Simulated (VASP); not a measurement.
# Si2C3 (Pm-3m) in VASP: relaxation of cell and atoms with PBE

Aim: the relaxation of cell and atoms of Si2C3 with PBE.

All numbers are computed with VASP 6.6.1; they aren't measurements. Logs are shortened: lines on timing, memory, paths and dates and some standing lists are left out, and cuts for length are marked.

### 1 The cell of the first run

Symmetry: Pm-3m, No. 221, cubic system. The conventional cell has a = 4.391 Å, b = 4.391 Å, c = 4.391 Å, α = 90.00°, β = 90.00°, γ = 90.00°. Si (site symmetry m-3m) has 6 C at 2.20 Å within 2.9 Å. Si (site symmetry m-3m) has 12 C at 3.10 Å and 8 Si at 3.80 Å within 4.1 Å. C (site symmetry 4/mmm) has 2 Si at 2.20 Å within 2.9 Å.

The cell was generated, and may not be a known phase.

### 2 Relaxation of cell and atoms, PBE

Contents of INCAR:

```
PREC = Accurate ; ENCUT = 600
EDIFF = 1E-7 ; ISMEAR = 0
SIGMA = 0.2 ; LREAL = F
LASPH = T ; NELM = 120
ALGO = Normal ; ISIF = 3
LWAVE = F ; LCHARG = F
GGA = PE ; IBRION = 2
NSW = 36 ; EDIFFG = -0.08
GGA_COMPAT = F ; NELMIN = 4
```

Contents of KPOINTS:

```
regular mesh
0
Gamma
  4 4 4
```

Contents of POSCAR:

```
Si2C3
1.0
    4.3905644700      0.0000000000      0.0000000000
    0.0000000000      4.3905644700      0.0000000000
    0.0000000000      0.0000000000      4.3905644700
Si C
2 3
Direct
    0.0000000000      0.0000000000      0.0000000000
    0.5000000000      0.5000000000      0.5000000000
    0.5000000000      0.0000000000      0.0000000000
    0.0000000000      0.5000000000      0.0000000000
    0.0000000000      0.0000000000      0.5000000000
```

Potentials or basis: VASP PAW PBE potentials, release 64 (Si, C).

Started as:

```sh
$ cat potpaw_PBE.64/Si/POTCAR potpaw_PBE.64/C/POTCAR > POTCAR
$ mpirun -np 1 vasp_std > vasp.out
```

OUTCAR:

```text
PREC = Accurate
   ENCUT = 600
   EDIFF = 1E-7
   ISMEAR = 0
   LREAL = F
   LASPH = T
   NELM = 120
   ISIF = 3
   GGA = PE
   IBRION = 2
   NSW = 36
   EDIFFG = -0.08
   NELMIN = 4

 ion  position               nearest neighbor table
   1  0.000  0.000  0.000-   3 2.20   4 2.20   5 2.20   5 2.20   4 2.20   3 2.20
   2  0.500  0.500  0.500-
   3  0.500  0.000  0.000-   1 2.20   1 2.20
   4  0.000  0.500  0.000-   1 2.20   1 2.20
   5  0.000  0.000  0.500-   1 2.20   1 2.20

  LATTYP: Found a simple cubic cell.
 ALAT       =     4.3905644700

  Lattice vectors:

 A1 = (   4.3905644700,   0.0000000000,   0.0000000000)
 A2 = (   0.0000000000,   4.3905644700,   0.0000000000)
 A3 = (   0.0000000000,   0.0000000000,   4.3905644700)

Analysis of symmetry for initial positions (statically):
=====================================================================
 Subroutine PRICEL returns:
 Original cell was already a primitive cell.

 Routine SETGRP: Setting up the symmetry group for a
 simple cubic supercell.

 Subroutine GETGRP returns: Found 48 space group operations
 (whereof 48 operations were pure point group operations)
 out of a pool of 48 trial point group operations.

The static configuration has the point symmetry O_h .

Analysis of symmetry for dynamics (positions and initial velocities):
=====================================================================
 Subroutine PRICEL returns:
 Original cell was already a primitive cell.

 Routine SETGRP: Setting up the symmetry group for a
 simple cubic supercell.

 Subroutine GETGRP returns: Found 48 space group operations
 (whereof 48 operations were pure point group operations)
 out of a pool of 48 trial point group operations.

The dynamic configuration has the point symmetry O_h .

 Subroutine INISYM returns: Found 48 space group operations
 (whereof 48 operations are pure point group operations),
 and found     1 'primitive' translations

----------------------------------------------------------------------------------------

                                     Primitive cell

  volume of cell :      84.6372

  direct lattice vectors                    reciprocal lattice vectors
     4.390564470  0.000000000  0.000000000     0.227761147  0.000000000  0.000000000
     0.000000000  4.390564470  0.000000000     0.000000000  0.227761147  0.000000000
     0.000000000  0.000000000  4.390564470     0.000000000  0.000000000  0.227761147

  length of vectors
     4.390564470  4.390564470  4.390564470     0.227761147  0.227761147  0.227761147

  position of ions in fractional coordinates (direct lattice)
     0.000000000  0.000000000  0.000000000
     0.500000000  0.500000000  0.500000000
     0.500000000  0.000000000  0.000000000
     0.000000000  0.500000000  0.000000000
     0.000000000  0.000000000  0.500000000

  ion indices of the primitive-cell ions
   primitive index   ion index
                 1           1
                 2           2
                 3           3
                 4           4
                 5           5

----------------------------------------------------------------------------------------

 KPOINTS: regular mesh

Automatic generation of k-mesh.
 Grid dimensions read from file:
 generate k-points for:    4    4    4

 Generating k-lattice:

  Cartesian coordinates                     Fractional coordinates (reciprocal lattice)
     0.056940287  0.000000000  0.000000000     0.250000000  0.000000000  0.000000000
     0.000000000  0.056940287  0.000000000     0.000000000  0.250000000  0.000000000
     0.000000000  0.000000000  0.056940287     0.000000000  0.000000000  0.250000000

  Length of vectors
     0.056940287  0.056940287  0.056940287

  Shift w.r.t. Gamma in fractional coordinates (k-lattice)
     0.000000000  0.000000000  0.000000000

 Subroutine IBZKPT returns following result:
 ===========================================

 Found     10 irreducible k-points:

 Following reciprocal coordinates:
            Coordinates               Weight
  0.000000  0.000000  0.000000      1.000000
  0.250000  0.000000  0.000000      6.000000
  0.500000  0.000000  0.000000      3.000000
  0.250000  0.250000  0.000000     12.000000
  0.500000  0.250000  0.000000     12.000000
  0.500000  0.500000  0.000000      3.000000
  0.250000  0.250000  0.250000      8.000000
  0.500000  0.250000  0.250000     12.000000
  0.500000  0.500000  0.250000      6.000000
  0.500000  0.500000  0.500000      1.000000
   k-points           NKPTS =     10   k-points in BZ     NKDIM =     10   number of bands    NBANDS=     14
   number of dos      NEDOS =    301   number of ions     NIONS =      5
   total plane-waves  NPLWV =  46656
   dimension x,y,z NGX =    36 NGY =   36 NGZ =   36
   dimension x,y,z NGXF=    72 NGYF=   72 NGZF=   72
   ions per type =               2   3
   NGX,Y,Z   is equivalent  to a cutoff of  13.63, 13.63, 13.63 a.u.
   NGXF,Y,Z  is equivalent  to a cutoff of  27.26, 27.26, 27.26 a.u.
 SYSTEM =  unknown system
   PREC   = accura    normal or accurate (medium, high low for compatibility)
   ISTART =      0    job   : 0-new  1-cont  2-samecut
   ICHARG =      2    charge: 1-file 2-atom 10-const
   ISPIN  =      1    spin polarized calculation?
   LNONCOLLINEAR =      F non collinear calculations
   LSORBIT =      F    spin-orbit coupling
   LASPH  =      T    aspherical Exc in radial PAW
   ENCUT  =  600.0 eV  44.10 Ry    6.64 a.u.   8.77  8.77  8.77*2*pi/ulx,y,z
   NELM   =    120;   NELMIN=  4; NELMDL= -5     # of ELM steps
   EDIFF  = 0.1E-06   stopping-criterion for ELM
   LREAL  =      F    real-space projection
   EDIFFG = -.8E-01   stopping-criterion for IOM
   NSW    =     36    number of steps for IOM
   IBRION =      2    ionic relax: 0-MD 1-quasi-New 2-CG
   NFREE  =      1    steps in history (QN), initial steepest desc. (CG)
   ISIF   =      3    stress and relaxation
   ISYM   =      2    0-nonsym 1-usesym 2-fastsym
   POTIM  = 0.5000    time-step for ionic-motion
   TEBEG  =    0.0;   TEEND  =   0.0 temperature during run
   PSTRESS=    0.0 pullay stress
   NELECT =      20.0000    total number of electrons
   NUPDOWN=      -1.0000    fix difference up-down
   EMIN   =  10.00;   EMAX   =-10.00  energy-range for DOS
   EFERMI =   0.00;   METHOD = LEGACY
   ISMEAR =     0;   SIGMA  =   0.20  broadening in eV -4-tet -1-fermi 0-gaus
   EFERMI_NEDOS =   21; number of points for ismear=-14 and -15
   IALGO  =     38    algorithm
   IMIX   =      4    mixing-type and parameters
     AMIX     =   0.40;   BMIX     =  1.00
     AMIX_MAG =   1.60;   BMIX_MAG =  1.00
  volume/ion in A,a.u.               =      16.93       114.23
  Fermi-wavevector in a.u.,A,eV,Ry     =   1.012118  1.912626 13.937574  1.024383
  Thomas-Fermi vector in A             =   2.145208
   LORBIT       =      0    0 simple, 1 ext, 2 COOP (PROOUT), +10 PAW based schemes
   GGA     = PE    functional components
   LHFCALC =     F    Hartree Fock is set to
   AEXX    =    0.0000 exact exchange contribution
   IVDW    =     0    specifies the selected vdW correction
   LEPSILON=     F    determine dielectric tensor
   LRPA    =     F    only Hartree local field effects (RPA)
 conjugate gradient relaxation of ions
 non-spin polarized calculation
 Gauss-broadening in eV      SIGMA  =   0.20
  energy-cutoff  :      600.00
  volume of cell :       84.64
 maximum number of plane-waves:      2872
 NGX is ok and might be reduce to    36

--------------------------------------- Ionic step        1  -------------------------------------------

 number of electron      19.9999999 magnetization

 Free energy of the ion-electron system (eV)
  ---------------------------------------------------
  ext. energy  EPLUGINS =         0.00000000
  ---------------------------------------------------
  free energy    TOTEN  =       -23.99318344 eV

  energy without entropy =      -23.90046900  energy(sigma->0) =      -23.94682622

 E-fermi :   2.9746     XC(G=0):  -9.4615

 val. band max:        2.9536011699   @ k =   0.5000   0.0000   0.0000
 cond. band min:       3.0321545420   @ k =   0.0000   0.0000   0.0000
 fundamental gap:      0.0785533721
 Fermi energy:         2.9745946275

 k-point     1 :       0.0000    0.0000    0.0000
  band No.  band energies     occupation
      1      -9.4134      2.00000
      2      -5.0709      2.00000
      3      -5.0709      2.00000
      4      -2.5506      2.00000
      5      -1.3783      2.00000
      6      -1.3783      2.00000
      7      -1.3783      2.00000
      8       3.0322      0.68400
      9       3.0322      0.68399
     10       3.0322      0.68399
     11       3.4285      0.00133
     12       3.6998      0.00000
     13       3.6998      0.00000
     14       3.6998      0.00000
[... 226 lines left out ...]
  energy  without entropy=      -28.0194506242  energy(sigma->0) =      -28.04669551

--------------------------------------- Ionic step        3  -------------------------------------------

 number of electron      20.0000001 magnetization

 Free energy of the ion-electron system (eV)
  ---------------------------------------------------
  ext. energy  EPLUGINS =         0.00000000
  ---------------------------------------------------
  free energy    TOTEN  =       -28.09331303 eV

  energy without entropy =      -28.03999166  energy(sigma->0) =      -28.06665235

 E-fermi :   7.2646     XC(G=0): -11.4024

 val. band max:        7.2621960061   @ k =   0.5000   0.2500   0.0000
 cond. band min:       7.2865413134   @ k =   0.2500   0.0000   0.0000
 fundamental gap:      0.0243453073
 Fermi energy:         7.2645823413

 k-point     1 :       0.0000    0.0000    0.0000
  band No.  band energies     occupation
      1      -8.3392      2.00000
      2      -0.8020      2.00000
      3      -0.8020      2.00000
      4       0.8876      2.00000
      5       0.8876      2.00000
      6       0.8876      2.00000
      7       2.5141      2.00000
      8       7.5952      0.01941
      9       7.5952      0.01940
     10       7.5952      0.01940
     11       8.2372      0.00000
     12       8.2372      0.00000
     13       8.2372      0.00000
     14      13.9034      0.00000
[... 183 lines left out ...]
  FREE ENERGIE OF THE ION-ELECTRON SYSTEM (eV)
  ---------------------------------------------------
  free  energy   TOTEN  =       -28.0933130285 eV

  energy  without entropy=      -28.0399916616  energy(sigma->0) =      -28.06665235

 reached required accuracy - stopping structural energy minimisation
```

Wall time 44 s (1 thread of Intel Xeon 8481C, shared host); peak memory 0.2 GiB.

Results:

* Free energy: -28.0933 eV
* Relaxed volume: 10.60 Å³/atom
* Relaxed cell: a = 3.756 Å, b = 3.756 Å, c = 3.756 Å, α = 90.00°, β = 90.00°, γ = 90.00°
* Space group after relaxing (to 0.1 Å): Pm-3m (No. 221)
* Energy gained by relaxing: 820.0 meV/atom
* Ionic steps: 3
* Pressure after relaxing: -0.2 GPa
* Band gap on the k mesh: zero (bands 10 and 11 overlap by 0.71 eV)

Step by step:
| step | energy change (eV) | largest force (eV/Å) | pressure (GPa) | volume (Å³) |
| --- | --- | --- | --- | --- |
| 1 | 0.0000 | 0.0000 | -26.89 | 84.64 |
| 2 | -4.0808 | 0.0000 | -4.16 | 54.39 |
| 3 | -4.1001 | 0.0000 | -0.22 | 53.01 |

Final structure:
```
CELL_PARAMETERS angstrom
3.75641 0.00000 0.00000
0.00000 3.75641 0.00000
0.00000 0.00000 3.75641
ATOMIC_POSITIONS crystal
Si 0.00000 0.00000 0.00000
Si 0.50000 0.50000 0.50000
C 0.50000 0.00000 0.00000
C 0.00000 0.50000 0.00000
C 0.00000 0.00000 0.50000
```

Caveat: the volume moved by over 15 % at a fixed basis, so the end points are rough; semilocal functionals underestimate gaps, and a narrow one can read as zero.

The gap in the log of VASP goes by the Fermi energy; the results here count the filled bands.